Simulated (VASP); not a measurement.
Wanted: the native input for a VASP 6.6.1 run.

- Task: single point
- Functional: PBE
- Potentials or basis: VASP PAW PBE potentials, release 64 (Sr_sv)
- Cutoff: 520 eV
- k mesh: 15 × 15 × 15
- Occupations: fermi-dirac, width 0.1 eV
- Spin: no spin polarisation
- Dipole correction: no
- Further INCAR settings: ALGO = Normal; EDIFF = 1e-07; NBANDS = 11

The structure of Sr lies in POSCAR:

```
Sr
1.0
    0.0000000000      3.0588665428      3.0588665428
    3.0588665428      0.0000000000      3.0588665428
    3.0588665428      3.0588665428      0.0000000000
Sr
1
Direct
    0.0000000000      0.0000000000      0.0000000000
```

The input as run:

INCAR

```
PREC = Accurate
ENCUT = 520
EDIFF = 1E-7
ISMEAR = -1
SIGMA = 0.1
LREAL = False
LASPH = True
NELM = 80
ALGO = Normal
ISIF = 2
LWAVE = False
LCHARG = False
GGA = PE
NBANDS = 11
```

KPOINTS

```
Automatic mesh
0
Gamma
  15 15 15
```

Potentials or basis: VASP PAW PBE potentials, release 64 (Sr_sv).

The run is started by

```console
$ cat potpaw_PBE.64/Sr_sv/POTCAR > POTCAR
$ mpirun -np 1 vasp_std > vasp.out
```

It gave:

| Property | Result |
| --- | --- |
| Pressure | -0.4 GPa |
| Band gap on the k mesh | zero (bands 5 and 6 overlap by 0.07 eV) |

Wall time 24 s on 1 thread of Intel Xeon 8481C, on a shared host, peak memory 0.22 GiB.
